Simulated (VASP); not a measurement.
# Si31C35 (a cell with a defect) in VASP: single point with r2SCAN

Aim: the single point of Si31C35 (a cell with a defect) with r2SCAN.

Everything below comes from runs of VASP 6.6.1. Logs are shortened: lines on timing, memory, paths and dates and some standing lists are left out, and cuts for length are marked.

## (1) The cell of the first run

The cell holds a defect, 66 atoms: a = 8.713 Å, b = 8.713 Å, c = 8.713 Å, α = 90.00°, β = 90.00°, γ = 90.00°.

## (2) Single point, r2SCAN

Input file POSCAR:

```
Si31C35
1.0
    8.7126602105      0.0000000000      0.0000000000
    0.0000000000      8.7126602105      0.0000000000
    0.0000000000      0.0000000000      8.7126602105
C Si
35 31
Direct
    0.0000000000     -0.0767751211      0.0000000000
    0.1517657180      0.1482546703      0.1517657180
    0.1222111060      0.1230757971      0.6279348547
    0.1279885255      0.6177985515      0.1279885255
    0.1247411606      0.6234298699      0.6243499279
    0.6279348547      0.1230757971      0.1222111060
    0.6205936329      0.1248916519      0.6205936329
    0.6243499279      0.6234298699      0.1247411606
    0.6235532612      0.6254545002      0.6235532612
    0.1271786698      0.3783148884      0.3819329340
    0.1246444035      0.3732751083      0.8753555965
    0.1257709915      0.8736381055      0.3746474265
    0.1171545776      0.8524467316      0.8828454224
    0.6256674525      0.3746208238      0.3743325475
    0.6180670660      0.3783148884      0.8728213302
    0.6284844559      0.8747288579      0.3715155441
    0.6253525735      0.8736381055      0.8742290085
    0.3794063671      0.1248916519      0.3794063671
    0.3720651453      0.1230757971      0.8777888940
    0.3764467388      0.6254545002      0.3764467388
    0.3756500721      0.6234298699      0.8752588394
    0.8777888940      0.1230757971      0.3720651453
    0.8482342820      0.1482546703      0.8482342820
    0.8752588394      0.6234298699      0.3756500721
    0.8720114745      0.6177985515      0.8720114745
    0.3819329340      0.3783148884      0.1271786698
    0.3743325475      0.3746208238      0.6256674525
    0.3746474265      0.8736381055      0.1257709915
    0.3715155441      0.8747288579      0.6284844559
    0.8753555965      0.3732751083      0.1246444035
    0.8728213302      0.3783148884      0.6180670660
    0.8828454224      0.8524467316      0.1171545776
    0.8742290085      0.8736381055      0.6253525735
    0.0519246878      0.0734800219      0.0519246878
   -0.0519246878      0.0734800219     -0.0519246878
    0.0000000000     -0.0019122723      0.5000000000
    0.0000000000      0.4979469996      0.0000000000
    0.0000000000      0.5020503343      0.5000000000
    0.5000000000     -0.0019122723      0.0000000000
    0.5000000000     -0.0013288303      0.5000000000
    0.5000000000      0.5020503343      0.0000000000
    0.5000000000      0.4991086369      0.5000000000
    0.0027012917      0.2578834598      0.2584611147
   -0.0027012917      0.2578834598      0.7415388853
    0.0032878200      0.7417788055      0.2519930852
   -0.0032878200      0.7417788055      0.7480069148
    0.5032059881      0.2482887436      0.2505831579
    0.4967940119      0.2482887436      0.7494168421
    0.5014255214      0.7489959591      0.2499360036
    0.4985744786      0.7489959591      0.7500639964
    0.2583452821     -0.0007129195      0.2583452821
    0.2412134854     -0.0039025700      0.7587865146
    0.2533905955      0.4980863498      0.2533905955
    0.2497313799      0.4997177444      0.7502686201
    0.7587865146     -0.0039025700      0.2412134854
    0.7416547179     -0.0007129195      0.7416547179
    0.7502686201      0.4997177444      0.2497313799
    0.7466094045      0.4980863498      0.7466094045
    0.2584611147      0.2578834598      0.0027012917
    0.2505831579      0.2482887436      0.5032059881
    0.2519930852      0.7417788055      0.0032878200
    0.2499360036      0.7489959591      0.5014255214
    0.7415388853      0.2578834598     -0.0027012917
    0.7494168421      0.2482887436      0.4967940119
    0.7480069148      0.7417788055     -0.0032878200
    0.7500639964      0.7489959591      0.4985744786
```

Input file INCAR.step1:

```
SYSTEM = Si31C35
PREC = Accurate
ENCUT = 520
ISMEAR = 0
SIGMA = 0.01
LREAL = Auto
LASPH = .TRUE.
NELM = 80
NBANDS = 171
GGA = PE
ALGO = Normal
EDIFF = 1E-4
LWAVE = .TRUE.
LCHARG = .FALSE.
LUSENCCL = .FALSE.
```

Input file INCAR.step2:

```
SYSTEM = Si31C35
PREC = Accurate
ENCUT = 520
EDIFF = 1E-7
ISMEAR = 0
SIGMA = 0.01
LREAL = Auto
LASPH = .TRUE.
NELM = 80
ALGO = Normal
ISIF = 2
LWAVE = .FALSE.
LCHARG = .FALSE.
METAGGA = R2SCAN
LMIXTAU = .TRUE.
NBANDS = 171
ISTART = 1
LUSENCCL = .FALSE.
```

Input file KPOINTS:

```
Automatic mesh
0
G
  2 2 2
  0 0 0
```

Potentials or basis: VASP PAW PBE potentials, release 64 (C, Si).

Started as:

```sh
cat potpaw_PBE.64/C/POTCAR potpaw_PBE.64/Si/POTCAR > POTCAR
cp INCAR.step1 INCAR
mpirun -np 1 vasp_std > vasp.out
cp INCAR.step2 INCAR
mpirun -np 1 vasp_std > vasp.out
```

OUTCAR:

```text
SYSTEM = Si31C35
   PREC = Accurate
   ENCUT = 520
   EDIFF = 1E-7
   ISMEAR = 0
   LREAL = Auto
   LASPH = .TRUE.
   NELM = 80
   ISIF = 2
   METAGGA = R2SCAN
   ISTART = 1

 ion  position               nearest neighbor table
   1  0.000  0.923  0.000-  34 1.46  35 1.46  13 1.57  32 1.57
   2  0.152  0.148  0.152-  34 1.39  51 1.85  43 1.86  59 1.86
   3  0.122  0.123  0.628-  44 1.88  36 1.89  52 1.90  60 1.90
   4  0.128  0.618  0.128-  53 1.86  61 1.87  45 1.87  37 1.89
   5  0.125  0.623  0.624-  46 1.86  38 1.86  62 1.88  54 1.88
   6  0.628  0.123  0.122-  63 1.88  39 1.89  55 1.90  47 1.90
[... 25 lines left out ...]
  32  0.883  0.852  0.117-   1 1.57  45 1.85  65 1.85  55 1.98
  33  0.874  0.874  0.625-  56 1.89  36 1.89  66 1.89  46 1.90
  34  0.052  0.073  0.052-  35 1.28   2 1.39   1 1.46  43 2.45  59 2.45
  35  0.948  0.073  0.948-  34 1.28  23 1.39   1 1.46  44 2.45  63 2.45
  36  0.000  0.998  0.500-   3 1.89  22 1.89  12 1.89  33 1.89  62 3.07  66 3.07  51 3.08  56 3.08
                            55 3.08  52 3.08  64 3.09  60 3.09  43 3.09  44 3.09  45 3.11  46 3.11
  37  0.000  0.498  0.000-  11 1.88  30 1.88  25 1.89   4 1.89  45 3.06  46 3.06  61 3.06  65 3.06
                            59 3.07  43 3.07  63 3.07  44 3.07  54 3.08  57 3.08  53 3.12  58 3.12
  38  0.000  0.502  0.500-  10 1.86  31 1.86  24 1.86   5 1.86  43 2.99  44 2.99  45 3.01  46 3.01
                            62 3.06  66 3.06  54 3.08  57 3.08  53 3.08  58 3.08  64 3.11  60 3.11
  39  0.500  0.998  0.000-   6 1.89  19 1.89  17 1.89  28 1.89  49 3.07  50 3.07  51 3.08  56 3.08
                            55 3.08  52 3.08  47 3.09  48 3.09  59 3.09  63 3.09  61 3.11  65 3.11
  40  0.500  0.999  0.500-   7 1.85  18 1.85  16 1.92  29 1.92  51 2.98  56 2.98  47 3.07  48 3.07
                            60 3.07  64 3.07  49 3.08  62 3.08  50 3.08  66 3.08
  41  0.500  0.502  0.000-  15 1.86  26 1.86  21 1.86   8 1.86  59 2.99  63 2.99  61 3.01  65 3.01
                            49 3.06  50 3.06  54 3.08  57 3.08  53 3.08  58 3.08  47 3.11  48 3.11
  42  0.500  0.499  0.500-   9 1.88  20 1.88  14 1.89  27 1.89  53 3.04  58 3.04  49 3.08  50 3.08
                            62 3.08  66 3.08  60 3.08  47 3.08  64 3.08  48 3.08  57 3.08  54 3.08
  43  0.003  0.258  0.258-  10 1.85   2 1.86  22 1.88  30 1.90  34 2.45  38 2.99  53 3.03  64 3.03
                            60 3.04  57 3.05  37 3.07  36 3.09  55 3.12
  44  0.997  0.258  0.742-  31 1.85  23 1.86   3 1.88  11 1.90  35 2.45  38 2.99  58 3.03  60 3.03
[... 31 lines left out ...]
  60  0.251  0.248  0.503-  27 1.87  10 1.89  18 1.89   3 1.90  44 3.03  48 3.03  43 3.04  51 3.04
                            54 3.07  40 3.07  53 3.08  42 3.08  36 3.09  38 3.11  47 3.11  52 3.13
  61  0.252  0.742  0.003-  13 1.85  21 1.86   4 1.87  28 1.90  41 3.01  53 3.04  54 3.05  37 3.06
                            49 3.06  45 3.06  52 3.08  50 3.08  39 3.11  46 3.15
  62  0.250  0.749  0.501-   5 1.88  29 1.88  20 1.89  12 1.89  51 3.04  45 3.06  38 3.06  50 3.06
                            54 3.07  53 3.07  36 3.07  40 3.08  46 3.08  42 3.08  49 3.10  52 3.11
  63  0.742  0.258  0.997-  15 1.85  23 1.86   6 1.88  30 1.90  35 2.45  41 2.99  58 3.03  47 3.03
                            48 3.04  57 3.05  37 3.07  39 3.09  55 3.12
  64  0.749  0.248  0.497-  14 1.87  31 1.89   7 1.89  22 1.90  43 3.03  47 3.03  44 3.04  56 3.04
                            57 3.07  40 3.07  58 3.08  42 3.08  36 3.09  38 3.11  48 3.11  55 3.13
  65  0.748  0.742  0.997-  32 1.85   8 1.86  25 1.87  17 1.90  41 3.01  58 3.04  57 3.05  37 3.06
                            50 3.06  46 3.06  55 3.08  49 3.08  39 3.11  45 3.15
[... 271 lines left out ...]
   LORBIT       =      0    0 simple, 1 ext, 2 COOP (PROOUT), +10 PAW based schemes
   METAGGA = R2SCAN    functional components
   LHFCALC =     F    Hartree Fock is set to
   AEXX    =    0.0000 exact exchange contribution
   IVDW    =     0    specifies the selected vdW correction
   LEPSILON=     F    determine dielectric tensor
   LRPA    =     F    only Hartree local field effects (RPA)
 non-spin polarized calculation
 Gauss-broadening in eV      SIGMA  =   0.01
  energy-cutoff  :      520.00
  volume of cell :      661.38
 maximum number of plane-waves:     17880
 NGX is ok and might be reduce to    70
   NGX = 33   NGY = 33   NGZ = 33

 number of electron     263.9999993 magnetization

 Free energy of the ion-electron system (eV)
  ---------------------------------------------------
  ext. energy  EPLUGINS =         0.00000000
  ---------------------------------------------------
  free energy    TOTEN  =      -631.62874846 eV

  energy without entropy =     -631.62874846  energy(sigma->0) =     -631.62874846

 E-fermi :   8.6656     XC(G=0): -12.0214

 val. band max:        8.5526314729   @ k =   0.5000   0.0000   0.5000
 cond. band min:       9.9267774723   @ k =   0.0000   0.0000   0.0000
 fundamental gap:      1.3741459994
 Fermi energy:         8.6656173028

 k-point     1 :       0.0000    0.0000    0.0000
  band No.  band energies     occupation
      1     -11.4422      2.00000
      2      -8.1138      2.00000
      3      -7.4220      2.00000
      4      -7.2352      2.00000
      5      -6.6070      2.00000
      6      -6.5756      2.00000
[... 871 lines left out ...]
    143      12.1425      0.00000
    144      12.1511      0.00000
 [bands above 144 left out]

------------------------ aborting loop because EDIFF is reached ----------------------------------------

  FORCE on cell =-STRESS in cart. coord.  units (eV):
  Direction    XX          YY          ZZ          XY          YZ          ZX
  --------------------------------------------------------------------------------------
  -------------------------------------------------------------------------------------
  Total       11.5619287     25.2470304     11.5619287      0.0000000      0.0000000     17.8991129
  in kB       28.0084154     61.1601517     28.0084154      0.0000000      0.0000000     43.3600485
  external PRESSURE =      39.0589941 kB  Pullay stress =       0.0000000 kB

 VOLUME and BASIS-vectors are now :
 -----------------------------------------------------------------------------
  energy-cutoff  :      520.00
  volume of cell :      661.38
      direct lattice vectors                 reciprocal lattice vectors
     8.712660210  0.000000000  0.000000000     0.114775508  0.000000000  0.000000000
     0.000000000  8.712660210  0.000000000     0.000000000  0.114775508  0.000000000
     0.000000000  0.000000000  8.712660210     0.000000000  0.000000000  0.114775508

 POSITION                                       TOTAL-FORCE (eV/Angst)
 -----------------------------------------------------------------------------------
      0.00000      8.04374      0.00000        -0.000000     -0.118034      0.000000
      1.32228      1.29169      1.32228         0.039089      0.009877      0.039089
      1.06478      1.07232      5.47098        -0.000272      0.005631      0.002201
      1.11512      5.38267      1.11512        -0.000432      0.000092     -0.000432
      1.08683      5.43173      5.43975         0.005205      0.005950      0.008762
      5.47098      1.07232      1.06478         0.002201      0.005631     -0.000272
[... 58 lines left out ...]
      6.51713      6.46287      8.68401         0.002684      0.000480      0.003905
      6.53505      6.52575      4.34391        -0.000517     -0.005411     -0.000603
 -----------------------------------------------------------------------------------
    total drift:                               -0.000000      0.067831     -0.000003

  FREE ENERGIE OF THE ION-ELECTRON SYSTEM (eV)
  ---------------------------------------------------
  free  energy   TOTEN  =      -631.6287484628 eV

  energy  without entropy=     -631.6287484628  energy(sigma->0) =     -631.62874846
```

Wall time 3.3 min (1 × NVIDIA H100 80GB with 1 thread of AMD EPYC 7R13 (Zen 3), shared host); peak memory 1.9 GiB.

What came out:

| Quantity | Value |
| --- | --- |
| Free energy | -631.6287 eV |
| Pressure | 3.9 GPa |
| Largest force | 0.137 eV/Å |
| Band gap on the k mesh | 1.37 eV |

Forces on the atoms (eV/Å):
```
C    0.000 -0.118  0.000
C    0.039  0.010  0.039
C    0.000  0.006  0.002
C    0.000  0.000  0.000
C    0.005  0.006  0.009
C    0.002  0.006  0.000
C   -0.001  0.005 -0.001
C    0.009  0.006  0.005
C    0.010  0.011  0.010
C    0.000  0.002  0.001
C    0.002 -0.009 -0.002
C    0.004 -0.002 -0.007
C    0.026 -0.022 -0.026
C    0.003 -0.005 -0.003
C   -0.001  0.002  0.000
C   -0.004 -0.003  0.004
C    0.007 -0.002 -0.004
C    0.001  0.005  0.001
C   -0.002  0.006  0.000
C   -0.010  0.011 -0.010
C   -0.009  0.006 -0.005
C    0.000  0.006 -0.002
C   -0.039  0.010 -0.039
C   -0.005  0.006 -0.009
C    0.000  0.000  0.000
C    0.001  0.002  0.000
C   -0.003 -0.005  0.003
C   -0.007 -0.002  0.004
C    0.004 -0.003 -0.004
C   -0.002 -0.009  0.002
C    0.000  0.002 -0.001
C   -0.026 -0.022  0.026
C   -0.004 -0.002  0.007
C    0.091  0.048  0.091
C   -0.091  0.048 -0.091
Si   0.000  0.005  0.000
Si   0.000  0.003  0.000
Si   0.000 -0.008  0.000
Si   0.000  0.005  0.000
Si   0.000  0.009  0.000
Si   0.000 -0.008  0.000
Si   0.000  0.002  0.000
Si   0.003 -0.005 -0.002
Si  -0.003 -0.005  0.002
Si  -0.004  0.000 -0.003
Si   0.004  0.000  0.003
Si  -0.001  0.002  0.002
Si   0.001  0.002 -0.002
Si   0.001 -0.005  0.001
Si  -0.001 -0.005 -0.001
Si  -0.007  0.013 -0.007
Si   0.002  0.002 -0.002
Si   0.001 -0.002  0.001
Si   0.002  0.001 -0.002
Si  -0.002  0.002  0.002
Si   0.007  0.013  0.007
Si  -0.002  0.001  0.002
Si  -0.001 -0.002 -0.001
Si  -0.002 -0.005  0.003
Si   0.002  0.002 -0.001
Si  -0.003  0.000 -0.004
Si   0.001 -0.005  0.001
Si   0.002 -0.005 -0.003
Si  -0.002  0.002  0.001
Si   0.003  0.000  0.004
Si  -0.001 -0.005 -0.001
```

Caveat: the PAW data sets were made with another functional, which shifts forces and pressure a little.
